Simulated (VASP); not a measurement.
# SrTiO3 (Pm-3m) in VASP: a series of runs

The runs below take SrTiO3 through single point, with PBE, PBEsol.

Program: VASP 6.6.1. These are calculated values, not measurements. Logs are shortened: lines on timing, memory, paths and dates and some standing lists are left out, and cuts for length are marked.

### 1 The cell of the first run

Symmetry: Pm-3m, No. 221, cubic system. The conventional cell has a = 3.913 Å, b = 3.913 Å, c = 3.913 Å, α = 90.00°, β = 90.00°, γ = 90.00°. Within 3.6 Å of Sr (site symmetry m-3m) lie 12 O at 2.77 Å and 8 Ti at 3.39 Å. Within 2.6 Å of Ti (site symmetry m-3m) lie 6 O at 1.96 Å. Within 2.6 Å of O (site symmetry 4/mmm) lie 2 Ti at 1.96 Å.

### 2 Single point, PBE

The input, INCAR:

```
ALGO = Normal
EDIFF = 1E-6
ENCUT = 600
GGA = PE
GGA_COMPAT = False
ISIF = 2
ISMEAR = 1
LASPH = True
LCHARG = True
LELF = True
LREAL = False
LVHAR = True
LWAVE = False
NBANDS = 28
NELM = 120
PREC = Accurate
SIGMA = 0.27211386245988
```

The input, KPOINTS:

```
k-points
0
Gamma
  4 4 4
```

The input, POSCAR:

```
SrTiO3
1.0
    3.9127013100      0.0000000000      0.0000000000
    0.0000000000      3.9127013100      0.0000000000
    0.0000000000      0.0000000000      3.9127013100
Sr Ti O
1 1 3
Direct
    0.0000000000      0.0000000000      0.0000000000
    0.5000000000      0.5000000000      0.5000000000
    0.5000000000      0.0000000000      0.5000000000
    0.5000000000      0.5000000000      0.0000000000
    0.0000000000      0.5000000000      0.5000000000
```

Potentials or basis: VASP PAW PBE potentials, release 64 (Sr_sv, Ti_sv, O).

On the command line:

```sh
$ cat potpaw_PBE.64/Sr_sv/POTCAR potpaw_PBE.64/Ti_sv/POTCAR potpaw_PBE.64/O/POTCAR > POTCAR
$ mpirun -np 1 vasp_std > vasp.out
```

OUTCAR:

```text
EDIFF = 1E-6
   ENCUT = 600
   GGA = PE
   ISIF = 2
   ISMEAR = 1
   LASPH = True
   LREAL = False
   NELM = 120
   PREC = Accurate

 ion  position               nearest neighbor table
   1  0.000  0.000  0.000-   3 2.77   4 2.77   5 2.77   3 2.77   5 2.77   4 2.77   5 2.77   5 2.77
                             3 2.77   4 2.77   3 2.77   4 2.77   2 3.39   2 3.39   2 3.39   2 3.39
   2  0.500  0.500  0.500-   3 1.96   4 1.96   5 1.96   4 1.96   3 1.96   5 1.96   1 3.39   1 3.39
                             1 3.39   1 3.39   1 3.39   1 3.39   1 3.39   1 3.39
   3  0.500  0.000  0.500-   2 1.96   2 1.96   1 2.77   1 2.77   1 2.77   1 2.77
   4  0.500  0.500  0.000-   2 1.96   2 1.96   1 2.77   1 2.77   1 2.77   1 2.77
   5  0.000  0.500  0.500-   2 1.96   2 1.96   1 2.77   1 2.77   1 2.77   1 2.77

  LATTYP: Found a simple cubic cell.
 ALAT       =     3.9127013100

  Lattice vectors:

 A1 = (   3.9127013100,   0.0000000000,   0.0000000000)
 A2 = (   0.0000000000,   3.9127013100,   0.0000000000)
 A3 = (   0.0000000000,   0.0000000000,   3.9127013100)

Analysis of symmetry for initial positions (statically):
=====================================================================
 Subroutine PRICEL returns:
 Original cell was already a primitive cell.

 Routine SETGRP: Setting up the symmetry group for a
 simple cubic supercell.

 Subroutine GETGRP returns: Found 48 space group operations
 (whereof 48 operations were pure point group operations)
 out of a pool of 48 trial point group operations.

The static configuration has the point symmetry O_h .

Analysis of symmetry for dynamics (positions and initial velocities):
=====================================================================
 Subroutine PRICEL returns:
 Original cell was already a primitive cell.

 Routine SETGRP: Setting up the symmetry group for a
 simple cubic supercell.

 Subroutine GETGRP returns: Found 48 space group operations
 (whereof 48 operations were pure point group operations)
 out of a pool of 48 trial point group operations.

The dynamic configuration has the point symmetry O_h .

 Subroutine INISYM returns: Found 48 space group operations
 (whereof 48 operations are pure point group operations),
 and found     1 'primitive' translations

----------------------------------------------------------------------------------------

                                     Primitive cell

  volume of cell :      59.9005

  direct lattice vectors                    reciprocal lattice vectors
     3.912701310  0.000000000  0.000000000     0.255577904  0.000000000  0.000000000
     0.000000000  3.912701310  0.000000000     0.000000000  0.255577904  0.000000000
     0.000000000  0.000000000  3.912701310     0.000000000  0.000000000  0.255577904

  length of vectors
     3.912701310  3.912701310  3.912701310     0.255577904  0.255577904  0.255577904

  position of ions in fractional coordinates (direct lattice)
     0.000000000  0.000000000  0.000000000
     0.500000000  0.500000000  0.500000000
     0.500000000  0.000000000  0.500000000
     0.500000000  0.500000000  0.000000000
     0.000000000  0.500000000  0.500000000

  ion indices of the primitive-cell ions
   primitive index   ion index
                 1           1
                 2           2
                 3           3
                 4           4
                 5           5

----------------------------------------------------------------------------------------

 KPOINTS: k-points

Automatic generation of k-mesh.
 Grid dimensions read from file:
 generate k-points for:    4    4    4

 Generating k-lattice:

  Cartesian coordinates                     Fractional coordinates (reciprocal lattice)
     0.063894476  0.000000000  0.000000000     0.250000000  0.000000000  0.000000000
     0.000000000  0.063894476  0.000000000     0.000000000  0.250000000  0.000000000
     0.000000000  0.000000000  0.063894476     0.000000000  0.000000000  0.250000000

  Length of vectors
     0.063894476  0.063894476  0.063894476

  Shift w.r.t. Gamma in fractional coordinates (k-lattice)
     0.000000000  0.000000000  0.000000000

 Subroutine IBZKPT returns following result:
 ===========================================

 Found     10 irreducible k-points:

 Following reciprocal coordinates:
            Coordinates               Weight
  0.000000  0.000000  0.000000      1.000000
  0.250000  0.000000  0.000000      6.000000
  0.500000  0.000000  0.000000      3.000000
  0.250000  0.250000  0.000000     12.000000
  0.500000  0.250000  0.000000     12.000000
  0.500000  0.500000  0.000000      3.000000
  0.250000  0.250000  0.250000      8.000000
  0.500000  0.250000  0.250000     12.000000
  0.500000  0.500000  0.250000      6.000000
  0.500000  0.500000  0.500000      1.000000
   k-points           NKPTS =     10   k-points in BZ     NKDIM =     10   number of bands    NBANDS=     28
   number of dos      NEDOS =    301   number of ions     NIONS =      5
   total plane-waves  NPLWV =  32768
   dimension x,y,z NGX =    32 NGY =   32 NGZ =   32
   dimension x,y,z NGXF=    64 NGYF=   64 NGZF=   64
   ions per type =               1   1   3
   NGX,Y,Z   is equivalent  to a cutoff of  13.60, 13.60, 13.60 a.u.
   NGXF,Y,Z  is equivalent  to a cutoff of  27.19, 27.19, 27.19 a.u.
 SYSTEM =  unknown system
   PREC   = accura    normal or accurate (medium, high low for compatibility)
   ISTART =      0    job   : 0-new  1-cont  2-samecut
   ICHARG =      2    charge: 1-file 2-atom 10-const
   ISPIN  =      1    spin polarized calculation?
   LNONCOLLINEAR =      F non collinear calculations
   LSORBIT =      F    spin-orbit coupling
   LASPH  =      T    aspherical Exc in radial PAW
   ENCUT  =  600.0 eV  44.10 Ry    6.64 a.u.   7.81  7.81  7.81*2*pi/ulx,y,z
   NELM   =    120;   NELMIN=  2; NELMDL= -5     # of ELM steps
   EDIFF  = 0.1E-05   stopping-criterion for ELM
   LREAL  =      F    real-space projection
   EDIFFG = 0.1E-04   stopping-criterion for IOM
   NSW    =      0    number of steps for IOM
   IBRION =     -1    ionic relax: 0-MD 1-quasi-New 2-CG
   NFREE  =      0    steps in history (QN), initial steepest desc. (CG)
   ISIF   =      2    stress and relaxation
   ISYM   =      2    0-nonsym 1-usesym 2-fastsym
   POTIM  = 0.5000    time-step for ionic-motion
   TEBEG  =    0.0;   TEEND  =   0.0 temperature during run
   PSTRESS=    0.0 pullay stress
   NELECT =      40.0000    total number of electrons
   NUPDOWN=      -1.0000    fix difference up-down
   EMIN   =  10.00;   EMAX   =-10.00  energy-range for DOS
   EFERMI =   0.00;   METHOD = LEGACY
   ISMEAR =     1;   SIGMA  =   0.27  broadening in eV -4-tet -1-fermi 0-gaus
   EFERMI_NEDOS =   21; number of points for ismear=-14 and -15
   IALGO  =     38    algorithm
   IMIX   =      4    mixing-type and parameters
     AMIX     =   0.40;   BMIX     =  1.00
     AMIX_MAG =   1.60;   BMIX_MAG =  1.00
  volume/ion in A,a.u.               =      11.98        80.85
  Fermi-wavevector in a.u.,A,eV,Ry     =   1.430929  2.704064 27.858721  2.047558
  Thomas-Fermi vector in A             =   2.550721
   LORBIT       =      0    0 simple, 1 ext, 2 COOP (PROOUT), +10 PAW based schemes
   GGA     = PE    functional components
   LHFCALC =     F    Hartree Fock is set to
   AEXX    =    0.0000 exact exchange contribution
   IVDW    =     0    specifies the selected vdW correction
   LEPSILON=     F    determine dielectric tensor
   LRPA    =     F    only Hartree local field effects (RPA)
 non-spin polarized calculation
 Methfessel and Paxton  Order N= 1 SIGMA  =   0.27
  energy-cutoff  :      600.00
  volume of cell :       59.90
 maximum number of plane-waves:      2016
 NGX is ok and might be reduce to    32

 number of electron      39.9999977 magnetization

 Free energy of the ion-electron system (eV)
  ---------------------------------------------------
  ext. energy  EPLUGINS =         0.00000000
  ---------------------------------------------------
  free energy    TOTEN  =       -40.07248411 eV

  energy without entropy =      -40.07612843  energy(sigma->0) =      -40.07369889

 E-fermi :   4.3061     XC(G=0): -11.2395

 val. band max:        4.1200898995   @ k =   0.5000   0.5000   0.5000
 cond. band min:       5.9468501923   @ k =   0.0000   0.0000   0.0000
 fundamental gap:      1.8267602928
 Fermi energy:         4.3061493343

 k-point     1 :       0.0000    0.0000    0.0000
  band No.  band energies     occupation
      1     -52.3947      2.00000
      2     -28.6901      2.00000
      3     -28.6360      2.00000
      4     -28.6360      2.00000
      5     -28.6360      2.00000
      6     -13.2874      2.00000
[... 20 lines left out ...]
     27       9.5144     -0.00000
     28      10.2779      0.00000

 k-point     2 :       0.2500    0.0000    0.0000
  band No.  band energies     occupation
      1     -52.3939      2.00000
      2     -28.7529      2.00000
      3     -28.6346      2.00000
      4     -28.6346      2.00000
      5     -28.5962      2.00000
      6     -13.3570      2.00000
[... 20 lines left out ...]
     27      10.4472      0.00000
     28      11.6615      0.00000

 k-point     3 :       0.5000    0.0000    0.0000
  band No.  band energies     occupation
      1     -52.3932      2.00000
      2     -28.7976      2.00000
      3     -28.6332      2.00000
      4     -28.6332      2.00000
      5     -28.5740      2.00000
      6     -13.5082      2.00000
[... 20 lines left out ...]
     27      11.5123      0.00000
     28      12.1177      0.00000

 k-point     4 :       0.2500    0.2500    0.0000
  band No.  band energies     occupation
      1     -52.3932      2.00000
      2     -28.7471      2.00000
      3     -28.6695      2.00000
      4     -28.6332      2.00000
      5     -28.5903      2.00000
      6     -13.2129      2.00000
[... 144 lines left out ...]
     27      12.3894      0.00000
     28      12.3947      0.00000

 k-point     9 :       0.5000    0.5000    0.2500
  band No.  band energies     occupation
      1     -52.3910      2.00000
      2     -28.7011      2.00000
      3     -28.7011      2.00000
      4     -28.6651      2.00000
      5     -28.6399      2.00000
      6     -12.3182      2.00000
[... 20 lines left out ...]
     27      12.1373      0.00000
     28      12.4413      0.00000

 k-point    10 :       0.5000    0.5000    0.5000
  band No.  band energies     occupation
      1     -52.3903      2.00000
      2     -28.6993      2.00000
      3     -28.6993      2.00000
      4     -28.6993      2.00000
      5     -28.6310      2.00000
      6     -11.9622      2.00000
[... 20 lines left out ...]
     27      12.4127      0.00000
     28      12.4127      0.00000

------------------------ aborting loop because EDIFF is reached ----------------------------------------

  FORCE on cell =-STRESS in cart. coord.  units (eV):
  Direction    XX          YY          ZZ          XY          YZ          ZX
  --------------------------------------------------------------------------------------
  -------------------------------------------------------------------------------------
  Total        1.3904159      1.3904159      1.3904159      0.0000000      0.0000000      0.0000000
  in kB       37.1899183     37.1899183     37.1899183      0.0000000      0.0000000      0.0000000
  external PRESSURE =      37.1899183 kB  Pullay stress =       0.0000000 kB

 VOLUME and BASIS-vectors are now :
 -----------------------------------------------------------------------------
  energy-cutoff  :      600.00
  volume of cell :       59.90
      direct lattice vectors                 reciprocal lattice vectors
     3.912701310  0.000000000  0.000000000     0.255577904  0.000000000  0.000000000
     0.000000000  3.912701310  0.000000000     0.000000000  0.255577904  0.000000000
     0.000000000  0.000000000  3.912701310     0.000000000  0.000000000  0.255577904

 POSITION                                       TOTAL-FORCE (eV/Angst)
 -----------------------------------------------------------------------------------
      0.00000      0.00000      0.00000         0.000000      0.000000      0.000000
      1.95635      1.95635      1.95635         0.000000      0.000000      0.000000
      1.95635      0.00000      1.95635         0.000000      0.000000      0.000000
      1.95635      1.95635      0.00000         0.000000      0.000000      0.000000
      0.00000      1.95635      1.95635         0.000000      0.000000      0.000000
 -----------------------------------------------------------------------------------
    total drift:                                0.000000     -0.000000     -0.000000

  FREE ENERGIE OF THE ION-ELECTRON SYSTEM (eV)
  ---------------------------------------------------
  free  energy   TOTEN  =       -40.0724841114 eV

  energy  without entropy=      -40.0761284334  energy(sigma->0) =      -40.07369889
```

Run time: 26 s. Hardware: 1 thread of Intel Xeon (Emerald Rapids), shared host; peak memory 0.19 GiB.

What came out:

```
Free energy            : -40.0725 eV
Pressure               : 3.7 GPa
Band gap on the k mesh : 1.83 eV (least direct gap 2.19 eV)
```

Caveat: the cell stands under pressure. A k mesh can miss the band edges.

### 3 Single point, PBEsol

The input, INCAR:

```
PREC = Accurate
ENCUT = 600
EDIFF = 1E-6
ISMEAR = 0
SIGMA = 0.1
LREAL = F
LASPH = T
NELM = 120
ALGO = Normal
ISIF = 2
LWAVE = F
LCHARG = F
GGA = PS
NBANDS = 28
GGA_COMPAT = F
```

The input, KPOINTS:

```
regular mesh
0
Gamma
  4 4 4
```

POSCAR is that of step 2.

Potentials or basis: VASP PAW PBE potentials, release 64 (Sr_sv, Ti_sv, O).

On the command line:

```sh
$ cat potpaw_PBE.64/Sr_sv/POTCAR potpaw_PBE.64/Ti_sv/POTCAR potpaw_PBE.64/O/POTCAR > POTCAR
$ mpirun -np 1 vasp_std > vasp.out
```

OUTCAR:

```text
PREC = Accurate
   ENCUT = 600
   EDIFF = 1E-6
   ISMEAR = 0
   LREAL = F
   LASPH = T
   NELM = 120
   ISIF = 2
   GGA = PS

 ion  position               nearest neighbor table
   1  0.000  0.000  0.000-   3 2.77   4 2.77   5 2.77   3 2.77   5 2.77   4 2.77   5 2.77   5 2.77
                             3 2.77   4 2.77   3 2.77   4 2.77   2 3.39   2 3.39   2 3.39   2 3.39
   2  0.500  0.500  0.500-   3 1.96   4 1.96   5 1.96   4 1.96   3 1.96   5 1.96   1 3.39   1 3.39
                             1 3.39   1 3.39   1 3.39   1 3.39   1 3.39   1 3.39
   3  0.500  0.000  0.500-   2 1.96   2 1.96   1 2.77   1 2.77   1 2.77   1 2.77
[... 500 lines left out ...]
  -------------------------------------------------------------------------------------
  Total       -0.9077633     -0.9077633     -0.9077633      0.0000000      0.0000000     -0.0000000
  in kB      -24.2802476    -24.2802476    -24.2802476      0.0000000      0.0000000     -0.0000000
  external PRESSURE =     -24.2802476 kB  Pullay stress =       0.0000000 kB

 VOLUME and BASIS-vectors are now :
 -----------------------------------------------------------------------------
  energy-cutoff  :      600.00
  volume of cell :       59.90
      direct lattice vectors                 reciprocal lattice vectors
     3.912701310  0.000000000  0.000000000     0.255577904  0.000000000  0.000000000
     0.000000000  3.912701310  0.000000000     0.000000000  0.255577904  0.000000000
     0.000000000  0.000000000  3.912701310     0.000000000  0.000000000  0.255577904

 POSITION                                       TOTAL-FORCE (eV/Angst)
 -----------------------------------------------------------------------------------
      0.00000      0.00000      0.00000         0.000000      0.000000      0.000000
      1.95635      1.95635      1.95635         0.000000      0.000000      0.000000
      1.95635      0.00000      1.95635         0.000000      0.000000      0.000000
      1.95635      1.95635      0.00000         0.000000      0.000000      0.000000
      0.00000      1.95635      1.95635         0.000000      0.000000      0.000000
 -----------------------------------------------------------------------------------
    total drift:                                0.000000     -0.000000     -0.000000

  FREE ENERGIE OF THE ION-ELECTRON SYSTEM (eV)
  ---------------------------------------------------
  free  energy   TOTEN  =       -41.9991764192 eV

  energy  without entropy=      -41.9991764192  energy(sigma->0) =      -41.99917642
```

stdout:

```text
POSCAR found type information on POSCAR SrTiO
 POSCAR found :  3 types and       5 ions
 scaLAPACK will be used
 -----------------------------------------------------------------------------
|                                                                             |
|                                                                             |
|     You enforced a specific xc type in the INCAR file but a different       |
|     I HOPE YOU KNOW WHAT YOU ARE DOING!                                     |
|                                                                             |
 -----------------------------------------------------------------------------

 LDA part: xc-table for (Slater+PW92), standard interpolation
 POSCAR, INCAR and KPOINTS ok, starting setup
 FFT: planning ... GRIDC
 FFT: planning ... GRID_SOFT
 FFT: planning ... GRID
 WAVECAR not read
 entering main loop
```

Wall time 18 s (1 thread of Intel Xeon (Emerald Rapids), shared host); peak memory 0.19 GiB.

Results:

```
Free energy            : -41.9992 eV
Pressure               : -2.4 GPa
Band gap on the k mesh : 1.77 eV (least direct gap 2.14 eV)
```

Levels at points of the mesh, in eV from the valence-band top:
```tsv
k point	band 17	band 18	band 19	band 20	band 21	band 22	band 23	band 24
(0.00, 0.00, 0.00)	-1.18	-0.36	-0.36	-0.36	1.77	1.77	1.77	4.27
(0.50, 0.00, 0.00)	-2.38	-2.01	-0.74	-0.74	1.95	3.73	3.73	4.29
(0.50, 0.50, 0.00)	-1.75	-1.59	-1.59	-0.09	3.74	3.74	4.18	5.24
(0.50, 0.50, 0.50)	-3.77	0.00	0.00	0.00	4.41	4.41	4.41	6.84
```

Caveat: the PAW data sets were made with another functional, which shifts forces and pressure a little. A k mesh can miss the band edges.
